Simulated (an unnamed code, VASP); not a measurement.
**Two plane-wave programs on NaF**

```
CELL_PARAMETERS angstrom
3.71939 0.00000 0.00000
-1.85969 3.22108 0.00000
0.00000 0.00000 6.07991
ATOMIC_POSITIONS crystal
Na 0.16208 0.83792 0.66667
Na 0.16208 0.32416 0.33333
Na 0.67584 0.83792 0.00000
F 0.83792 0.16208 0.66667
F 0.83792 0.67584 0.33333
F 0.32416 0.16208 0.00000
```

Alike in both runs: task relaxation of cell and atoms; functional PBE; k mesh 6 × 6 × 4; occupations gaussian, width 0.1 eV; no spin polarisation.

|  | VASP | unnamed code |
| --- | --- | --- |
| version | VASP 6.6.1 | unnamed code |
| potentials or method | VASP PAW PBE potentials, release 64 (Na_pv, F), cutoff 600 eV | scalar-relativistic, plane waves, PAW |
| valence electrons in the cell | 42 | 48 |

|  | VASP | unnamed code | unnamed code less VASP |
| --- | --- | --- | --- |
| gap on the k mesh at the Fermi level, each at its own relaxed structure (eV) | 4.86 | 4.86 | -0.001 |
| relaxed volume (Å³/atom) | 15.13 | 15.49 | +0.361 |
| relaxed cell length with the largest relative difference (Å) | 7.169 | 7.400 | +0.2309 |

VASP's potentials hold 42 valence electrons a cell and the unnamed code's 48, so a difference there can come from the potentials and not from the codes.

Noted on VASP's run: the volume moved by over 15 %.

How long it took:

- unnamed code: 114 s of wall time on 1 thread of an Intel Xeon at 2.5 GHz (Skylake/Cascade Lake), started by `dft run input.yaml --threads 1 --pin off --max-ram 2560MiB --backend cpu --events-out ev --progress --plain --runs-dir out`.

Each time is that of a single run on a host shared with other jobs, which can slow it. The unnamed code's time covers its whole relaxation, of 11 steps. The unnamed code was a development build.
